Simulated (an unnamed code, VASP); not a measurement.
SiGe: VASP beside the unnamed code

INCAR

```
SYSTEM = SiGe
ALGO = Normal ; EDIFF = 1E-7
EDIFFG = -0.002 ; ENCUT = 450
GGA = PS ; GGA_COMPAT = .False.
IBRION = 2 ; ISIF = 2
ISMEAR = 0 ; LASPH = .True.
LCHARG = .False. ; LREAL = .False.
LWAVE = .False. ; NELM = 120
NELMIN = 4 ; NSW = 60
PREC = Accurate ; SIGMA = 0.02
```

File KPOINTS:

```
k-points
0
Gamma
  9 9 6
  0 0 0
```

File POSCAR:

```
SiGe
1.0
    3.9396028007      0.0000000000      0.0000000000
   -1.9698014004      3.4117961063      0.0000000000
    0.0000000000      0.0000000000      6.4289990611
Si Ge
2 2
Direct
    0.3333333333      0.6666666667     -0.0010960949
    0.6666666667      0.3333333333      0.4989039051
    0.3333333333      0.6666666667      0.3750960949
    0.6666666667      0.3333333333      0.8750960949
```

Input for the unnamed code:

```yaml
crystal:
  lattice:
    - [3.9396028007, 0.0, 0.0]
    - [-1.9698014004, 3.4117961063, 0.0]
    - [0.0, 0.0, 6.4289990611]
  atoms:
    - { symbol: Si, position: [0.3333333333, 0.6666666667, -0.0010960949] }
    - { symbol: Si, position: [0.6666666667, 0.3333333333, 0.4989039051] }
    - { symbol: Ge, position: [0.3333333333, 0.6666666667, 0.3750960949] }
    - { symbol: Ge, position: [0.6666666667, 0.3333333333, 0.8750960949] }
basis:
  ecutwfc: 600.0
kpoints:
  mp_grid: { grid: [9, 9, 6] }
hamiltonian:
  xc: pbesol
  pseudopotentials: { kind: paw, paw: { folder: soft_1 } }
scf:
  occupations: { method: gaussian, width: 0.02 }
output:
  forces: true
  stress: true
  eigenvalues: true
  write_density: true
  write_potential: true
  elf: true
  volumetric_format: npy
relax:
  adjacent_minimum: "off"
  f_tol: 0.002
  max_steps: 40
```

Change from the starting cell: strained cell.

Alike in both runs: task relaxation of the atoms; functional PBEsol; k mesh 9 × 9 × 6; occupations gaussian, width 0.02 eV; no spin polarisation.

```csv
,VASP,unnamed code
version,VASP 6.6.1,unnamed code
potentials or method,"VASP PAW PBE potentials, release 64 (Si, Ge_d)","scalar-relativistic, plane waves, PAW"
plane-wave cutoff (eV),450,600
valence electrons in the cell,36,36
```

|  | VASP | unnamed code | unnamed code less VASP |
| --- | --- | --- | --- |
| gap on the k mesh at the Fermi level, each at its own relaxed structure (eV) | 0.24 | 0.24 | -0.004 |

VASP's potentials were made for PBE, not for PBEsol, and the unnamed code warns of the same on its side. The unnamed code's warnings: stress scf threshold loose.

How long it took:

- unnamed code: 9 s of wall time on 3 threads of an Intel Xeon at 2.3 GHz, started by `dft run input.yaml --threads 3 --pin off --max-ram 6144MiB --backend cpu --events-out ev --progress --plain --runs-dir out`.

Each time is that of a single run on a shared host, so it is rough. The unnamed code's time covers its whole relaxation, of 3 steps. The unnamed code was a development build.
